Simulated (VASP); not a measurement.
# PrTaF2 (P4/mmm) in VASP: notebook, part 2 of 2

VASP 6.6.1.

## 3. Single point, PBE

This run uses another cell than the first one, of 17.93 Å³/atom.

File INCAR:

```
SYSTEM = PrTaF2
PREC = Accurate ; ENCUT = 600
EDIFF = 1E-6 ; ISMEAR = 0
SIGMA = 0.2 ; LREAL = .FALSE.
LASPH = .TRUE. ; NELM = 200
ALGO = Normal ; ISIF = 2
LWAVE = .FALSE. ; LCHARG = .FALSE.
GGA = PE ; NBANDS = 27
GGA_COMPAT = .FALSE. ; LMAXMIX = 6
```

File KPOINTS:

```
regular mesh
0
G
  6 6 3
  0 0 0
```

File POSCAR:

```
PrTaF2
1.0
    3.1734428190      0.0000000000      0.0000000000
    0.0000000000      3.1734428190      0.0000000000
    0.0000000000      0.0000000000      7.1234578402
Pr Ta F
1 1 2
Direct
    0.5000000000      0.5000000000      0.5000000000
    0.0000000000      0.0000000000      0.0000000000
    0.5000000000      0.5000000000      0.1616821075
    0.5000000000      0.5000000000      0.8383178925
```

Potentials or basis: VASP PAW PBE potentials, release 64 (Pr, Ta_pv, F).

The run is started by

```
$ cat potpaw_PBE.64/Pr/POTCAR potpaw_PBE.64/Ta_pv/POTCAR potpaw_PBE.64/F/POTCAR > POTCAR
$ mpirun -np 1 vasp_std > vasp.out
```

OUTCAR:

```text
SYSTEM = PrTaF2
   PREC = Accurate
   ENCUT = 600
   EDIFF = 1E-6
   ISMEAR = 0
   LREAL = .FALSE.
   LASPH = .TRUE.
   NELM = 200
   ISIF = 2
   GGA = PE

 ion  position               nearest neighbor table
   1  0.500  0.500  0.500-   3 2.41   4 2.41
   2  0.000  0.000  0.000-   3 2.52   4 2.52   3 2.52   4 2.52   3 2.52   4 2.52   3 2.52   4 2.52

   3  0.500  0.500  0.162-   1 2.41   2 2.52   2 2.52   2 2.52   2 2.52
   4  0.500  0.500  0.838-   1 2.41   2 2.52   2 2.52   2 2.52   2 2.52

  LATTYP: Found a simple tetragonal cell.
 ALAT       =     3.1734428190
 C/A-ratio  =     2.2447096880

  Lattice vectors:

 A1 = (   3.1734428190,   0.0000000000,   0.0000000000)
 A2 = (   0.0000000000,   3.1734428190,   0.0000000000)
 A3 = (   0.0000000000,   0.0000000000,   7.1234578402)

Analysis of symmetry for initial positions (statically):
=====================================================================
 Subroutine PRICEL returns:
 Original cell was already a primitive cell.

 Routine SETGRP: Setting up the symmetry group for a
 simple tetragonal supercell.

 Subroutine GETGRP returns: Found 16 space group operations
 (whereof 16 operations were pure point group operations)
 out of a pool of 16 trial point group operations.

The static configuration has the point symmetry D_4h.

Analysis of symmetry for dynamics (positions and initial velocities):
=====================================================================
 Subroutine PRICEL returns:
 Original cell was already a primitive cell.

 Routine SETGRP: Setting up the symmetry group for a
 simple tetragonal supercell.

 Subroutine GETGRP returns: Found 16 space group operations
 (whereof 16 operations were pure point group operations)
 out of a pool of 16 trial point group operations.

The dynamic configuration has the point symmetry D_4h.

 Subroutine INISYM returns: Found 16 space group operations
 (whereof 16 operations are pure point group operations),
 and found     1 'primitive' translations

----------------------------------------------------------------------------------------

                                     Primitive cell

  volume of cell :      71.7385

  direct lattice vectors                    reciprocal lattice vectors
     3.173442819  0.000000000  0.000000000     0.315115178  0.000000000  0.000000000
     0.000000000  3.173442819  0.000000000     0.000000000  0.315115178  0.000000000
     0.000000000  0.000000000  7.123457840     0.000000000  0.000000000  0.140381262

  length of vectors
     3.173442819  3.173442819  7.123457840     0.315115178  0.315115178  0.140381262

  position of ions in fractional coordinates (direct lattice)
     0.500000000  0.500000000  0.500000000
     0.000000000  0.000000000  0.000000000
     0.500000000  0.500000000  0.161682107
     0.500000000  0.500000000  0.838317893

  ion indices of the primitive-cell ions
   primitive index   ion index
                 1           1
                 2           2
                 3           3
                 4           4

----------------------------------------------------------------------------------------

 KPOINTS: regular mesh

Automatic generation of k-mesh.
 Grid dimensions read from file:
 generate k-points for:    6    6    3

 Generating k-lattice:

  Cartesian coordinates                     Fractional coordinates (reciprocal lattice)
     0.052519196  0.000000000  0.000000000     0.166666667  0.000000000  0.000000000
     0.000000000  0.052519196  0.000000000     0.000000000  0.166666667  0.000000000
     0.000000000  0.000000000  0.046793754     0.000000000  0.000000000  0.333333333

  Length of vectors
     0.052519196  0.052519196  0.046793754

  Shift w.r.t. Gamma in fractional coordinates (k-lattice)
     0.000000000  0.000000000  0.000000000

 Subroutine IBZKPT returns following result:
 ===========================================

 Found     20 irreducible k-points:

 Following reciprocal coordinates:
            Coordinates               Weight
  0.000000  0.000000  0.000000      1.000000
  0.166667  0.000000  0.000000      4.000000
  0.333333  0.000000  0.000000      4.000000
  0.500000  0.000000  0.000000      2.000000
  0.166667  0.166667  0.000000      4.000000
  0.333333  0.166667  0.000000      8.000000
[... 12 lines left out ...]
  0.500000  0.333333  0.333333      8.000000
  0.500000  0.500000  0.333333      2.000000
   k-points           NKPTS =     20   k-points in BZ     NKDIM =     20   number of bands    NBANDS=     27
   number of dos      NEDOS =    301   number of ions     NIONS =      4
   total plane-waves  NPLWV =  47040
   dimension x,y,z NGX =    28 NGY =   28 NGZ =   60
   dimension x,y,z NGXF=    56 NGYF=   56 NGZF=  120
   ions per type =               1   1   2
   NGX,Y,Z   is equivalent  to a cutoff of  14.67, 14.67, 14.00 a.u.
   NGXF,Y,Z  is equivalent  to a cutoff of  29.34, 29.34, 28.01 a.u.
 SYSTEM =  PrTaF2
   PREC   = accura    normal or accurate (medium, high low for compatibility)
   ISTART =      0    job   : 0-new  1-cont  2-samecut
   ICHARG =      2    charge: 1-file 2-atom 10-const
   ISPIN  =      1    spin polarized calculation?
   LNONCOLLINEAR =      F non collinear calculations
   LSORBIT =      F    spin-orbit coupling
   LASPH  =      T    aspherical Exc in radial PAW
   ENCUT  =  600.0 eV  44.10 Ry    6.64 a.u.   6.34  6.34 14.23*2*pi/ulx,y,z
   NELM   =    200;   NELMIN=  2; NELMDL= -5     # of ELM steps
   EDIFF  = 0.1E-05   stopping-criterion for ELM
   LREAL  =      F    real-space projection
   EDIFFG = 0.1E-04   stopping-criterion for IOM
   NSW    =      0    number of steps for IOM
   IBRION =     -1    ionic relax: 0-MD 1-quasi-New 2-CG
   NFREE  =      0    steps in history (QN), initial steepest desc. (CG)
   ISIF   =      2    stress and relaxation
   ISYM   =      2    0-nonsym 1-usesym 2-fastsym
   POTIM  = 0.5000    time-step for ionic-motion
   TEBEG  =    0.0;   TEEND  =   0.0 temperature during run
   PSTRESS=    0.0 pullay stress
   NELECT =      38.0000    total number of electrons
   NUPDOWN=      -1.0000    fix difference up-down
   EMIN   =  10.00;   EMAX   =-10.00  energy-range for DOS
   EFERMI =   0.00;   METHOD = LEGACY
   ISMEAR =     0;   SIGMA  =   0.20  broadening in eV -4-tet -1-fermi 0-gaus
   EFERMI_NEDOS =   21; number of points for ismear=-14 and -15
   IALGO  =     38    algorithm
   IMIX   =      4    mixing-type and parameters
     AMIX     =   0.40;   BMIX     =  1.00
     AMIX_MAG =   1.60;   BMIX_MAG =  1.00
  volume/ion in A,a.u.               =      17.93       121.03
  Fermi-wavevector in a.u.,A,eV,Ry     =   1.324602  2.503134 23.872368  1.754570
  Thomas-Fermi vector in A             =   2.454124
   LORBIT       =      0    0 simple, 1 ext, 2 COOP (PROOUT), +10 PAW based schemes
   GGA     = PE    functional components
   LHFCALC =     F    Hartree Fock is set to
   AEXX    =    0.0000 exact exchange contribution
   IVDW    =     0    specifies the selected vdW correction
   LEPSILON=     F    determine dielectric tensor
   LRPA    =     F    only Hartree local field effects (RPA)
 non-spin polarized calculation
 Gauss-broadening in eV      SIGMA  =   0.20
  energy-cutoff  :      600.00
  volume of cell :       71.74
 maximum number of plane-waves:      2416
 NGX is ok and might be reduce to    28

 number of electron      37.9999985 magnetization

 Free energy of the ion-electron system (eV)
  ---------------------------------------------------
  ext. energy  EPLUGINS =         0.00000000
  ---------------------------------------------------
  free energy    TOTEN  =       -23.80367982 eV

  energy without entropy =      -23.50941929  energy(sigma->0) =      -23.65654955

 E-fermi :   5.8530     XC(G=0): -10.6919

 val. band max:        5.8421614660   @ k =   0.0000   0.0000   0.3333
 cond. band min:       5.8547197722   @ k =   0.3333   0.0000   0.0000
 fundamental gap:      0.0125583062
 Fermi energy:         5.8529994286

 k-point     1 :       0.0000    0.0000    0.0000
  band No.  band energies     occupation
      1     -30.3001      2.00000
      2     -30.2845      2.00000
      3     -30.2075      2.00000
      4     -30.2075      2.00000
      5     -20.4064      2.00000
      6     -19.9132      2.00000
[... 589 lines left out ...]
     26       7.0806      0.00000
     27       7.0830      0.00000

------------------------ aborting loop because EDIFF is reached ----------------------------------------

  FORCE on cell =-STRESS in cart. coord.  units (eV):
  Direction    XX          YY          ZZ          XY          YZ          ZX
  --------------------------------------------------------------------------------------
  -------------------------------------------------------------------------------------
  Total       -2.5592859     -2.5592859     -1.4442871      0.0000000      0.0000000      0.0000000
  in kB      -57.1580196    -57.1580196    -32.2561039      0.0000000      0.0000000      0.0000000
  external PRESSURE =     -48.8573810 kB  Pullay stress =       0.0000000 kB

 VOLUME and BASIS-vectors are now :
 -----------------------------------------------------------------------------
  energy-cutoff  :      600.00
  volume of cell :       71.74
      direct lattice vectors                 reciprocal lattice vectors
     3.173442819  0.000000000  0.000000000     0.315115178  0.000000000  0.000000000
     0.000000000  3.173442819  0.000000000     0.000000000  0.315115178  0.000000000
     0.000000000  0.000000000  7.123457840     0.000000000  0.000000000  0.140381262

 POSITION                                       TOTAL-FORCE (eV/Angst)
 -----------------------------------------------------------------------------------
      1.58672      1.58672      3.56173         0.000000     -0.000000      0.000000
      0.00000      0.00000      0.00000         0.000000     -0.000000      0.000000
      1.58672      1.58672      1.15174         0.000000      0.000000      0.264349
      1.58672      1.58672      5.97172         0.000000     -0.000000     -0.264349
 -----------------------------------------------------------------------------------
    total drift:                                0.000000      0.000000     -0.000000

  FREE ENERGIE OF THE ION-ELECTRON SYSTEM (eV)
  ---------------------------------------------------
  free  energy   TOTEN  =       -23.8036798159 eV

  energy  without entropy=      -23.5094192857  energy(sigma->0) =      -23.65654955
```

Wall time 82 s (1 thread of Intel Xeon (Emerald Rapids), shared host); peak memory 0.24 GiB.

Results:

* Free energy: -23.8037 eV
* Pressure: -4.9 GPa
* Largest force: 0.264 eV/Å
* Band gap on the k mesh: zero (bands 19 and 20 overlap by 0.81 eV)

Forces in eV/Å, atoms in the order of the input:
```
Pr   0.000  0.000  0.000
Ta   0.000  0.000  0.000
F    0.000  0.000  0.264
F    0.000  0.000 -0.264
```

Levels at points of the mesh, in eV from the Fermi level:
| k point | band 17 | band 18 | band 19 | band 20 | band 21 | band 22 |
| --- | --- | --- | --- | --- | --- | --- |
| (0.00, 0.00, 0.00) | -2.98 | -1.26 | -0.77 | -0.13 | -0.02 | 0.18 |
| (0.50, 0.00, 0.00) | -0.61 | -0.21 | -0.18 | -0.09 | 0.12 | 0.14 |
| (0.50, 0.50, 0.00) | -0.04 | 0.13 | 0.13 | 0.46 | 0.46 | 0.49 |

Caveat: the cell stands under tension; spin-orbit coupling is left out, which moves the levels of the heavy elements; the run has no spin polarisation; semilocal functionals describe open f shells poorly, which spoils levels, moments and volumes. With open d or f shells a metallic result of PBE can be an artefact of self-interaction; +U or a hybrid may open a gap.

## 4. Single point, PBE

File INCAR:

```
SYSTEM = PrTaF2
ALGO = Normal
EDIFF = 1E-6
ENCUT = 600
GGA = PE
GGA_COMPAT = .FALSE.
ISIF = 2
ISMEAR = 0
LASPH = .TRUE.
LCHARG = .FALSE.
LMAXMIX = 6
LREAL = .FALSE.
LWAVE = .FALSE.
NBANDS = 27
NELM = 200
PREC = Accurate
SIGMA = 0.1
```

File KPOINTS:

```
k-points
0
G
  6 6 4
  0 0 0
```

File POSCAR:

```
PrTaF2
1.0
    3.1608488078      0.0000000000      0.0000000000
    0.0000000000      3.1608488078      0.0000000000
    0.0000000000      0.0000000000      6.6976761294
Pr Ta F
1 1 2
Direct
    0.0000000000      0.0000000000      0.0000000000
    0.5000000000      0.5000000000      0.5000000000
    0.5000000000      0.5000000000      0.1745400225
    0.5000000000      0.5000000000      0.8254599775
```

Potentials or basis: VASP PAW PBE potentials, release 64 (Pr, Ta_pv, F).

The run is started by

```
$ cat potpaw_PBE.64/Pr/POTCAR potpaw_PBE.64/Ta_pv/POTCAR potpaw_PBE.64/F/POTCAR > POTCAR
$ mpirun -np 1 vasp_std > vasp.out
```

OUTCAR:

```text
SYSTEM = PrTaF2
   EDIFF = 1E-6
   ENCUT = 600
   GGA = PE
   ISIF = 2
   ISMEAR = 0
   LASPH = .TRUE.
   LREAL = .FALSE.
   NELM = 200
   PREC = Accurate

 ion  position               nearest neighbor table
   1  0.000  0.000  0.000-   3 2.52   4 2.52   3 2.52   4 2.52   3 2.52   4 2.52   3 2.52   4 2.52

   2  0.500  0.500  0.500-   3 2.18   4 2.18
   3  0.500  0.500  0.175-   2 2.18   1 2.52   1 2.52   1 2.52   1 2.52
   4  0.500  0.500  0.825-   2 2.18   1 2.52   1 2.52   1 2.52   1 2.52

  LATTYP: Found a simple tetragonal cell.
 ALAT       =     3.1608488078
 C/A-ratio  =     2.1189485916

  Lattice vectors:

 A1 = (   3.1608488078,   0.0000000000,   0.0000000000)
 A2 = (   0.0000000000,   3.1608488078,   0.0000000000)
 A3 = (   0.0000000000,   0.0000000000,   6.6976761294)

Analysis of symmetry for initial positions (statically):
=====================================================================
 Subroutine PRICEL returns:
[... 167 lines left out ...]

 Free energy of the ion-electron system (eV)
  ---------------------------------------------------
  ext. energy  EPLUGINS =         0.00000000
  ---------------------------------------------------
  free energy    TOTEN  =       -26.95604320 eV

  energy without entropy =      -26.88238992  energy(sigma->0) =      -26.91921656

 E-fermi :   6.5499     XC(G=0): -11.0232

 val. band max:        6.5307565671   @ k =   0.5000   0.5000   0.0000
 cond. band min:       6.5547105899   @ k =   0.1667   0.1667   0.0000
 fundamental gap:      0.0239540228
 Fermi energy:         6.5498574318

 k-point     1 :       0.0000    0.0000    0.0000
  band No.  band energies     occupation
      1     -30.1421      2.00000
      2     -29.2641      2.00000
      3     -28.4306      2.00000
      4     -28.4306      2.00000
      5     -20.7367      2.00000
      6     -20.5102      2.00000
[... 709 lines left out ...]
     26       7.5582      0.00000
     27       7.9039      0.00000

 [... further k-points ...]
[... 5 lines left out ...]
  --------------------------------------------------------------------------------------
  -------------------------------------------------------------------------------------
  Total       -1.9178549     -1.9178549     -1.8345411      0.0000000      0.0000000      0.0000000
  in kB      -45.9192456    -45.9192456    -43.9244616      0.0000000      0.0000000      0.0000000
  external PRESSURE =     -45.2543176 kB  Pullay stress =       0.0000000 kB

 VOLUME and BASIS-vectors are now :
 -----------------------------------------------------------------------------
  energy-cutoff  :      600.00
  volume of cell :       66.92
      direct lattice vectors                 reciprocal lattice vectors
     3.160848808  0.000000000  0.000000000     0.316370716  0.000000000  0.000000000
     0.000000000  3.160848808  0.000000000     0.000000000  0.316370716  0.000000000
     0.000000000  0.000000000  6.697676129     0.000000000  0.000000000  0.149305517

 POSITION                                       TOTAL-FORCE (eV/Angst)
 -----------------------------------------------------------------------------------
      0.00000      0.00000      0.00000         0.000000      0.000000      0.000000
      1.58042      1.58042      3.34884         0.000000      0.000000      0.000000
      1.58042      1.58042      1.16901        -0.000000     -0.000000     -0.056719
      1.58042      1.58042      5.52866         0.000000     -0.000000      0.056719
 -----------------------------------------------------------------------------------
    total drift:                                0.000000      0.000000     -0.000000

  FREE ENERGIE OF THE ION-ELECTRON SYSTEM (eV)
  ---------------------------------------------------
  free  energy   TOTEN  =       -26.9560431951 eV

  energy  without entropy=      -26.8823899173  energy(sigma->0) =      -26.91921656
```

OSZICAR:

```text
N       E                     dE             d eps       ncg     rms          rms(c)
DAV:   1     0.384938836728E+03    0.38494E+03   -0.20535E+04  2143   0.316E+03
DAV:   2     0.232220984520E+02   -0.36172E+03   -0.34146E+03  2362   0.496E+02
DAV:   3    -0.263054117755E+02   -0.49528E+02   -0.47552E+02  2578   0.216E+02
[... 13 lines left out ...]
DAV:  17    -0.269560458956E+02    0.11245E-03   -0.11279E-03  2656   0.237E-01    0.839E-02
DAV:  18    -0.269560454348E+02    0.46081E-06   -0.91916E-05  2616   0.700E-02    0.392E-02
DAV:  19    -0.269560524281E+02   -0.69933E-05   -0.30307E-05  2368   0.362E-02    0.441E-02
DAV:  20    -0.269560442561E+02    0.81720E-05   -0.19261E-05  1858   0.316E-02    0.176E-02
DAV:  21    -0.269560431444E+02    0.11117E-05   -0.63774E-06  1373   0.179E-02    0.353E-03
DAV:  22    -0.269560431951E+02   -0.50702E-07   -0.79736E-07  1068   0.102E-02
   1 F= -.26956043E+02 E0= -.26919217E+02  d E =-.736533E-01
```

Run time: 2.2 min. Hardware: 1 thread of Intel Xeon 8481C, shared host; peak memory 0.25 GiB.

What came out:

| Property | Result |
| --- | --- |
| Free energy | -26.9560 eV |
| Pressure | -4.5 GPa |
| Largest force | 0.057 eV/Å |
| Band gap on the k mesh | zero (bands 19 and 20 overlap by 0.19 eV) |

Forces on the atoms (eV/Å):
```
Pr   0.000  0.000  0.000
Ta   0.000  0.000  0.000
F    0.000  0.000 -0.057
F    0.000  0.000  0.057
```

Stress tensor (GPa, compression positive):
```
-4.59  0.00  0.00
 0.00 -4.59  0.00
 0.00  0.00 -4.39
```

Caveat: the cell stands under tension; spin-orbit coupling is left out, which moves the levels of the heavy elements; the run has no spin polarisation; semilocal functionals describe open f shells poorly, which spoils levels, moments and volumes. With open d or f shells a metallic result of PBE can be an artefact of self-interaction; +U or a hybrid may open a gap.

## 5. The runs side by side

| cell | k mesh | smearing | gap on the mesh (eV) | pressure (GPa) | largest force (eV/Å) |
| --- | --- | --- | --- | --- | --- |
| a = 3.161, b = 3.161, c = 6.698 Å, 4 atoms, atomic positions A | 6 × 6 × 4 | gaussian 0.2 eV | none | -4.0 | 0.01 |
| a = 3.173, b = 3.173, c = 7.123 Å, 4 atoms, atomic positions B | 6 × 6 × 3 | gaussian 0.2 eV | none | -4.9 | 0.26 |
| a = 3.161, b = 3.161, c = 6.698 Å, 4 atoms, atomic positions A | 6 × 6 × 4 | gaussian 0.1 eV | none | -4.5 | 0.06 |

Alike in all rows: task single point; level PBE; potentials or basis VASP PAW PBE potentials, release 64 (Pr, Ta_pv, F); no spin polarisation; cutoff (eV) 600.

Caveats: the cell stands under tension; spin-orbit coupling is left out, which moves the levels of the heavy elements; the run has no spin polarisation; semilocal functionals describe open f shells poorly, which spoils levels, moments and volumes.

Absolute energies hang on the potentials; compare differences alone.

The gap in the log of VASP goes by the Fermi energy; the results here count the filled bands.